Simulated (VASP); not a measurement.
Here is a VASP 6.6.1 calculation.

INCAR

```
SYSTEM = V2O5
ALGO = Normal
EDIFF = 1E-6
EDIFFG = -0.01
ENCUT = 600
GGA = PE
IBRION = 2
ISIF = 3
ISMEAR = 0
LASPH = .True.
LCHARG = .False.
LREAL = .False.
LWAVE = .False.
NELM = 100
NSW = 100
PREC = Accurate
SIGMA = 0.02
```

File KPOINTS:

```
k-points
0
Gamma
  6 6 6
  0 0 0
```

Contents of POSCAR:

```
V2O5
1.0
    5.9084696056      0.0000000000      0.0000000000
   -2.9542348028      5.1168847760      0.0000000000
    0.0000000000      0.0000000000      4.7133684144
V O
2 5
Direct
    0.3333333333      0.6666666667      0.5715564076
    0.6666666667      0.3333333333      0.5715564076
    0.3333333333      0.6666666667      0.9084718720
    0.0000000000      0.5000000000      0.4611553594
    0.5000000000      0.5000000000      0.4611553594
    0.5000000000      0.0000000000      0.4611553594
    0.6666666667      0.3333333333      0.9084718720
```

Potentials or basis: VASP PAW PBE potentials, release 64 (V_sv, O).

Run with:

```console
$ cat potpaw_PBE.64/V_sv/POTCAR potpaw_PBE.64/O/POTCAR > POTCAR
$ mpirun -np 1 vasp_std > vasp.out
```

Predict the space group after relaxing (to 0.1 Å).

P6mm (No. 183).

Predict the relaxed cell.

a = 5.914 Å, b = 5.914 Å, c = 4.722 Å, α = 90.00°, β = 90.00°, γ = 120.00°.

What does it give for the band gap on the k mesh?

2.66 eV (least direct gap 2.81 eV).

Estimate the relaxed volume.

20.44 Å³/atom.

Forces in eV/Å, atoms in the order of the input:
```
V    0.000  0.000  0.004
V    0.000  0.000  0.004
O    0.000  0.000 -0.003
O    0.000  0.000 -0.001
O    0.000  0.000 -0.001
O    0.000  0.000 -0.001
O    0.000  0.000 -0.003
```

A k mesh can miss the band edges.

Run time: the PBE cell relaxation behind this (7 atoms in its input) took 9.9 min on one MPI rank of AMD EPYC 7R13 (Zen 3). The host was shared with other jobs.
